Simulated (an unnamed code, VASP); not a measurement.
PtSe: VASP beside the unnamed code

File POSCAR:

```
PtSe
1.0
    0.0000000000      3.0374472300      3.0374472300
    3.0374472300      0.0000000000      3.0374472300
    3.0374472300      3.0374472300      0.0000000000
Pt Se
1 1
Direct
    0.0000000000      0.0000000000      0.0000000000
    0.2500000000      0.2500000000      0.2500000000
```

File INCAR.step1:

```
SYSTEM = PtSe
  PREC = Accurate
  ENCUT = 520
  EDIFF = 1E-5
  ISMEAR = -1
  SIGMA = 0.05
  LREAL = .FALSE.
  LASPH = .TRUE.
  NELM = 150
  ALGO = Normal
  ISIF = 2
  LWAVE = .TRUE.
  LCHARG = .FALSE.
  LNONCOLLINEAR = .TRUE.
  MAGMOM = 0 0 0 0 0 0
  LORBIT = 11
  LSORBIT = .TRUE.
  GGA_COMPAT = .FALSE.
  LORBMOM = .TRUE.
  LMAXMIX = 4
  GGA = PE
  NBANDS = 28
```

INCAR.step2

```
SYSTEM = PtSe
  PREC = Accurate
  ENCUT = 520
  EDIFF = 1E-6
  ISMEAR = -1
  SIGMA = 0.05
  LREAL = .FALSE.
  LASPH = .TRUE.
  NELM = 150
  ALGO = Normal
  ISIF = 2
  LWAVE = .FALSE.
  LCHARG = .FALSE.
  LNONCOLLINEAR = .TRUE.
  MAGMOM = 0 0 0 0 0 0
  LORBIT = 11
  LSORBIT = .TRUE.
  GGA_COMPAT = .FALSE.
  LORBMOM = .TRUE.
  LMAXMIX = 4
  GGA = PE
  LHFCALC = .TRUE.
  AEXX = 0.25
  PRECFOCK = Normal
  ISTART = 1
  NBANDS = 28
```

File KPOINTS:

```
regular mesh
0
G
  4 4 4
  0 0 0
```

File input:

```
crystal:
  lattice:
    - [0.0, 3.03744723, 3.03744723]
    - [3.03744723, 0.0, 3.03744723]
    - [3.03744723, 3.03744723, 0.0]
  atoms:
    - { symbol: Pt, position: [0.0, 0.0, 0.0] }
    - { symbol: Se, position: [0.25, 0.25, 0.25] }
hamiltonian:
  xc: pbe0
  pseudopotentials: { kind: paw_fr }
magnetization:
  noncollinear: true
  spin_orbit: true
kpoints:
  mp_grid: { grid: [4, 4, 4] }
scf:
  occupations: { method: fermi_dirac, width: 0.05 }
output:
  forces: true
  stress: true
  eigenvalues: true
  write_density: true
  write_potential: true
  elf: true
  volumetric_format: npy
```

Alike in both runs: task single point; functional PBE0; k mesh 4 × 4 × 4; occupations fermi-dirac, width 0.05 eV; non-collinear spin, spin-orbit coupling.

|  | VASP | unnamed code |
| --- | --- | --- |
| version | VASP 6.6.1 | unnamed code |
| potentials or method | VASP PAW PBE potentials, release 64 (Pt, Se) | unnamed-code PAW |
| plane-wave cutoff (eV) | 520 | 420 |
| valence electrons in the cell | 16 | 34 |

|  | VASP | unnamed code | unnamed code less VASP |
| --- | --- | --- | --- |
| pressure (GPa) | -13.6 | -13.6 | -0.03 |

With one functional, cell and mesh, what is left measures potentials, basis and numerics. VASP's potentials hold 16 valence electrons a cell and the unnamed code's 34, so a difference there can come from the potentials and not from the codes.

The k mesh is coarse, so the values compare programs but aren't converged.

How long it took:

|  | VASP | unnamed code |
| --- | --- | --- |
| wall time | not given | 48 s |
| run on | 1 core | 2 threads |
| processor | virtual AMD Turin | AMD EPYC 7R13 (Zen 3) |
| GPUs | none | 1 NVIDIA H100 GPU |
| launch command | `mpirun -np 1 vasp_ncl > vasp.out` | not recorded |

Each time is that of a single run on a shared host, so it is rough. A run may also have computed things that aren't shown. The unnamed code was a development build. These times show the scale of the cost.
